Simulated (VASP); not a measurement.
# Al2BSe (P-3m1) in VASP: notebook

Al2BSe is run at these levels: PBE; tasks: single point, relaxation of cell and atoms.

Program: VASP 6.6.1. These are calculated values, not measurements. Logs are shortened: lines on timing, memory, paths and dates and some standing lists are left out, and cuts for length are marked.

## (1) The cell of the first run

The structure is trigonal, space group P-3m1 (No. 164). Conventional cell: a = 3.564 Å, b = 3.564 Å, c = 5.585 Å, α = 90.00°, β = 90.00°, γ = 120.00°. Within 3.0 Å of Al (site symmetry 3m) lie 3 B at 2.26 Å and 3 Se at 2.77 Å and 3 Al at 2.78 Å. B (site symmetry -3m) has 6 Al at 2.26 Å and 2 Se at 2.79 Å within 3.0 Å. Within 3.7 Å of Se (site symmetry -3m) lie 6 Al at 2.77 Å and 2 B at 2.79 Å and 6 Se at 3.56 Å.

## (2) Single point, PBE

File INCAR:

```
PREC     = Accurate       # precision mode
ENCUT    = 500            # plane-wave cutoff, eV
EDIFF    = 1E-6           # SCF threshold, eV
ISMEAR   = 0              # smearing method
SIGMA    = 0.1            # smearing width, eV
LREAL    = False          # projectors in reciprocal space
LASPH    = True           # aspherical terms in the spheres
NELM     = 120            # most SCF steps
ALGO     = Normal         # electronic algorithm
ISIF     = 2              # what is computed and relaxed
LWAVE    = False          # write WAVECAR
LCHARG   = True           # write CHGCAR
GGA      = PE             # functional
LELF     = True           # ELF
LVHAR    = True         
NBANDS   = 16             # bands
GGA_COMPAT= False
```

File KPOINTS:

```
regular mesh
0
Gamma
  6 6 4
```

File POSCAR:

```
Al2BSe
1.0
    3.5639072032      0.0000000000      0.0000000000
   -1.7819536016      3.0864341747      0.0000000000
    0.0000000000      0.0000000000      5.5852339070
Al B Se
2 1 1
Direct
    0.3333333333      0.6666666667      0.8330611635
    0.6666666667      0.3333333333      0.1669388365
    0.0000000000      0.0000000000      0.0000000000
    0.0000000000      0.0000000000      0.5000000000
```

Potentials or basis: VASP PAW PBE potentials, release 64 (Al, B, Se).

The run is started by

```console
$ cat potpaw_PBE.64/Al/POTCAR potpaw_PBE.64/B/POTCAR potpaw_PBE.64/Se/POTCAR > POTCAR
$ mpirun -np 1 vasp_std > vasp.out
```

OUTCAR:

```text
PREC = Accurate
   ENCUT = 500
   EDIFF = 1E-6
   ISMEAR = 0
   LREAL = False
   LASPH = True
   NELM = 120
   ISIF = 2
   GGA = PE

 ion  position               nearest neighbor table
   1  0.333  0.667  0.833-   3 2.26   3 2.26   3 2.26   4 2.77   4 2.77   4 2.77   2 2.78   2 2.78
                             2 2.78
   2  0.667  0.333  0.167-   3 2.26   3 2.26   3 2.26   4 2.77   4 2.77   4 2.77   1 2.78   1 2.78
                             1 2.78
   3  0.000  0.000  0.000-   1 2.26   2 2.26   1 2.26   2 2.26   2 2.26   1 2.26
   4  0.000  0.000  0.500-   1 2.77   2 2.77   1 2.77   2 2.77   2 2.77   1 2.77

  LATTYP: Found a hexagonal cell.
 ALAT       =     3.5639072032
 C/A-ratio  =     1.5671659189

  Lattice vectors:

 A1 = (   3.5639072032,   0.0000000000,   0.0000000000)
 A2 = (  -1.7819536016,   3.0864341747,   0.0000000000)
 A3 = (   0.0000000000,   0.0000000000,   5.5852339070)

Analysis of symmetry for initial positions (statically):
=====================================================================
 Subroutine PRICEL returns:
 Original cell was already a primitive cell.

 Routine SETGRP: Setting up the symmetry group for a
 hexagonal supercell.

 Subroutine GETGRP returns: Found 12 space group operations
 (whereof 12 operations were pure point group operations)
 out of a pool of 24 trial point group operations.

The static configuration has the point symmetry D_3d.

Analysis of symmetry for dynamics (positions and initial velocities):
=====================================================================
 Subroutine PRICEL returns:
 Original cell was already a primitive cell.

 Routine SETGRP: Setting up the symmetry group for a
 hexagonal supercell.

 Subroutine GETGRP returns: Found 12 space group operations
 (whereof 12 operations were pure point group operations)
 out of a pool of 24 trial point group operations.

The dynamic configuration has the point symmetry D_3d.

 Subroutine INISYM returns: Found 12 space group operations
 (whereof 12 operations are pure point group operations),
 and found     1 'primitive' translations

----------------------------------------------------------------------------------------

                                     Primitive cell

  volume of cell :      61.4363

  direct lattice vectors                    reciprocal lattice vectors
     3.563907203  0.000000000  0.000000000     0.280590920  0.161999243  0.000000000
    -1.781953602  3.086434175  0.000000000     0.000000000  0.323998486  0.000000000
     0.000000000  0.000000000  5.585233907     0.000000000  0.000000000  0.179043531

  length of vectors
     3.563907203  3.563907203  5.585233907     0.323998486  0.323998486  0.179043531

  position of ions in fractional coordinates (direct lattice)
     0.333333333  0.666666667  0.833061163
     0.666666667  0.333333333  0.166938837
     0.000000000  0.000000000  0.000000000
     0.000000000  0.000000000  0.500000000

  ion indices of the primitive-cell ions
   primitive index   ion index
                 1           1
                 2           2
                 3           3
                 4           4

----------------------------------------------------------------------------------------

 KPOINTS: regular mesh

Automatic generation of k-mesh.
 Grid dimensions read from file:
 generate k-points for:    6    6    4

 Generating k-lattice:

  Cartesian coordinates                     Fractional coordinates (reciprocal lattice)
     0.046765153  0.026999874  0.000000000     0.166666667  0.000000000  0.000000000
     0.000000000  0.053999748  0.000000000     0.000000000  0.166666667  0.000000000
     0.000000000  0.000000000  0.044760883     0.000000000  0.000000000  0.250000000

  Length of vectors
     0.053999748  0.053999748  0.044760883

  Shift w.r.t. Gamma in fractional coordinates (k-lattice)
     0.000000000  0.000000000  0.000000000

 Subroutine IBZKPT returns following result:
 ===========================================

 Found     24 irreducible k-points:

 Following reciprocal coordinates:
            Coordinates               Weight
  0.000000  0.000000  0.000000      1.000000
  0.166667 -0.000000  0.000000      6.000000
  0.333333  0.000000  0.000000      6.000000
  0.500000 -0.000000  0.000000      3.000000
  0.166667  0.166667  0.000000      6.000000
  0.333333  0.166667  0.000000     12.000000
[... 16 lines left out ...]
  0.333333  0.166667  0.500000     12.000000
  0.333333  0.333333  0.500000      2.000000
   k-points           NKPTS =     24   k-points in BZ     NKDIM =     24   number of bands    NBANDS=     16
   number of dos      NEDOS =    301   number of ions     NIONS =      4
   total plane-waves  NPLWV =  32928
   dimension x,y,z NGX =    28 NGY =   28 NGZ =   42
   dimension x,y,z NGXF=    56 NGYF=   56 NGZF=   84
   ions per type =               2   1   1
   NGX,Y,Z   is equivalent  to a cutoff of  13.06, 13.06, 12.50 a.u.
   NGXF,Y,Z  is equivalent  to a cutoff of  26.12, 26.12, 25.00 a.u.
 SYSTEM =  unknown system
   PREC   = accura    normal or accurate (medium, high low for compatibility)
   ISTART =      0    job   : 0-new  1-cont  2-samecut
   ICHARG =      2    charge: 1-file 2-atom 10-const
   ISPIN  =      1    spin polarized calculation?
   LNONCOLLINEAR =      F non collinear calculations
   LSORBIT =      F    spin-orbit coupling
   LASPH  =      T    aspherical Exc in radial PAW
   ENCUT  =  500.0 eV  36.75 Ry    6.06 a.u.   6.50  6.50 10.18*2*pi/ulx,y,z
   NELM   =    120;   NELMIN=  2; NELMDL= -5     # of ELM steps
   EDIFF  = 0.1E-05   stopping-criterion for ELM
   LREAL  =      F    real-space projection
   EDIFFG = 0.1E-04   stopping-criterion for IOM
   NSW    =      0    number of steps for IOM
   IBRION =     -1    ionic relax: 0-MD 1-quasi-New 2-CG
   NFREE  =      0    steps in history (QN), initial steepest desc. (CG)
   ISIF   =      2    stress and relaxation
   ISYM   =      2    0-nonsym 1-usesym 2-fastsym
   POTIM  = 0.5000    time-step for ionic-motion
   TEBEG  =    0.0;   TEEND  =   0.0 temperature during run
   PSTRESS=    0.0 pullay stress
   NELECT =      15.0000    total number of electrons
   NUPDOWN=      -1.0000    fix difference up-down
   EMIN   =  10.00;   EMAX   =-10.00  energy-range for DOS
   EFERMI =   0.00;   METHOD = LEGACY
   ISMEAR =     0;   SIGMA  =   0.10  broadening in eV -4-tet -1-fermi 0-gaus
   EFERMI_NEDOS =   21; number of points for ismear=-14 and -15
   IALGO  =     38    algorithm
   IMIX   =      4    mixing-type and parameters
     AMIX     =   0.40;   BMIX     =  1.00
     AMIX_MAG =   1.60;   BMIX_MAG =  1.00
  volume/ion in A,a.u.               =      15.36       103.65
  Fermi-wavevector in a.u.,A,eV,Ry     =   1.023207  1.933582 14.244665  1.046953
  Thomas-Fermi vector in A             =   2.156928
   LORBIT       =      0    0 simple, 1 ext, 2 COOP (PROOUT), +10 PAW based schemes
   GGA     = PE    functional components
   LHFCALC =     F    Hartree Fock is set to
   AEXX    =    0.0000 exact exchange contribution
   IVDW    =     0    specifies the selected vdW correction
   LEPSILON=     F    determine dielectric tensor
   LRPA    =     F    only Hartree local field effects (RPA)
 non-spin polarized calculation
 Gauss-broadening in eV      SIGMA  =   0.10
  energy-cutoff  :      500.00
  volume of cell :       61.44
 maximum number of plane-waves:      1580
 NGX is ok and might be reduce to    28

 number of electron      15.0000000 magnetization

 Free energy of the ion-electron system (eV)
  ---------------------------------------------------
  ext. energy  EPLUGINS =         0.00000000
  ---------------------------------------------------
  free energy    TOTEN  =       -17.48788078 eV

  energy without entropy =      -17.48050568  energy(sigma->0) =      -17.48419323

 E-fermi :   7.1805     XC(G=0): -10.3436

 val. band max:        7.1698114698   @ k =   0.0000   0.0000   0.2500
 cond. band min:       7.1830957794   @ k =   0.1667  -0.0000   0.2500
 fundamental gap:      0.0132843097
 Fermi energy:         7.1805172280

 k-point     1 :       0.0000    0.0000    0.0000
  band No.  band energies     occupation
      1      -7.8687      2.00000
      2      -3.2000      2.00000
      3      -0.7225      2.00000
      4       5.3785      2.00000
      5       5.3785      2.00000
      6       7.6090      0.00000
[... 8 lines left out ...]
     15      14.3901      0.00000
     16      14.3901      0.00000

 k-point     2 :       0.1667   -0.0000    0.0000
  band No.  band energies     occupation
      1      -7.5954      2.00000
      2      -2.8738      2.00000
      3      -0.3748      2.00000
      4       3.3996      2.00000
      5       4.8353      2.00000
      6       5.9649      2.00000
[... 8 lines left out ...]
     15      13.5373      0.00000
     16      14.4722      0.00000

 k-point     3 :       0.3333    0.0000    0.0000
  band No.  band energies     occupation
      1      -6.9261      2.00000
      2      -1.9727      2.00000
      3       0.5003      2.00000
      4       0.9235      2.00000
      5       3.5330      2.00000
      6       4.0604      2.00000
[... 8 lines left out ...]
     15      14.9954      0.00000
     16      15.7328      0.00000

 k-point     4 :       0.5000   -0.0000    0.0000
  band No.  band energies     occupation
      1      -6.4885      2.00000
      2      -1.0346      2.00000
      3      -0.5228      2.00000
      4       1.3152      2.00000
      5       2.2929      2.00000
      6       3.7560      2.00000
[... 8 lines left out ...]
     15      16.6071      0.00000
     16      17.3529      0.00000
[... 324 lines left out ...]
 k-point    22 :       0.1667    0.1667    0.5000
  band No.  band energies     occupation
      1      -6.9504      2.00000
      2      -3.3840      2.00000
      3       2.1511      2.00000
      4       2.7655      2.00000
      5       4.1276      2.00000
      6       4.1724      2.00000
[... 8 lines left out ...]
     15      14.6468      0.00000
     16      15.5515      0.00000

 k-point    23 :       0.3333    0.1667    0.5000
  band No.  band energies     occupation
      1      -6.4053      2.00000
      2      -2.0153      2.00000
      3       0.6582      2.00000
      4       0.9101      2.00000
      5       3.0525      2.00000
      6       3.2771      2.00000
[... 8 lines left out ...]
     15      14.9575      0.00000
     16      16.5841      0.00000

 k-point    24 :       0.3333    0.3333    0.5000
  band No.  band energies     occupation
      1      -6.2024      2.00000
      2      -1.1501      2.00000
      3       0.8512      2.00000
      4       0.8512      2.00000
      5       1.6315      2.00000
      6       1.6315      2.00000
[... 8 lines left out ...]
     15      15.3487      0.00000
     16      16.1649      0.00000

------------------------ aborting loop because EDIFF is reached ----------------------------------------

  FORCE on cell =-STRESS in cart. coord.  units (eV):
  Direction    XX          YY          ZZ          XY          YZ          ZX
  --------------------------------------------------------------------------------------
  -------------------------------------------------------------------------------------
  Total        0.0221022      0.0221022      0.0403648      0.0000000     -0.0000000      0.0000000
  in kB        0.5763974      0.5763974      1.0526609      0.0000000     -0.0000000      0.0000000
  external PRESSURE =       0.7351519 kB  Pullay stress =       0.0000000 kB

 VOLUME and BASIS-vectors are now :
 -----------------------------------------------------------------------------
  energy-cutoff  :      500.00
  volume of cell :       61.44
      direct lattice vectors                 reciprocal lattice vectors
     3.563907203  0.000000000  0.000000000     0.280590920  0.161999243  0.000000000
    -1.781953602  3.086434175  0.000000000     0.000000000  0.323998486  0.000000000
     0.000000000  0.000000000  5.585233907     0.000000000  0.000000000  0.179043531

 POSITION                                       TOTAL-FORCE (eV/Angst)
 -----------------------------------------------------------------------------------
     -0.00000      2.05762      4.65284         0.000000      0.000000      0.002763
      1.78195      1.02881      0.93239        -0.000000     -0.000000     -0.002763
      0.00000      0.00000      0.00000        -0.000000      0.000000      0.000000
      0.00000      0.00000      2.79262        -0.000000      0.000000      0.000000
 -----------------------------------------------------------------------------------
    total drift:                                0.000000      0.000000      0.000000

  FREE ENERGIE OF THE ION-ELECTRON SYSTEM (eV)
  ---------------------------------------------------
  free  energy   TOTEN  =       -17.4878807810 eV

  energy  without entropy=      -17.4805056794  energy(sigma->0) =      -17.48419323
```

Wall time 27 s (1 thread of Intel Xeon (Emerald Rapids), shared host); peak memory 0.18 GiB.

Results:

| Property | Result |
| --- | --- |
| Free energy | -17.4879 eV |
| Pressure | 0.1 GPa |
| Band gap on the k mesh | zero (an odd number of electrons rules out a gap without spin polarisation) |

Forces on the atoms (eV/Å):
```
Al   0.000  0.000  0.003
Al   0.000  0.000 -0.003
B    0.000  0.000  0.000
Se   0.000  0.000  0.000
```

Caveat: an odd number of electrons without spin polarisation forces a metal; a magnetic or distorted state may lie lower.

(Continued in part 2 of 2.)

The gap in the log of VASP goes by the Fermi energy; the results here count the filled bands.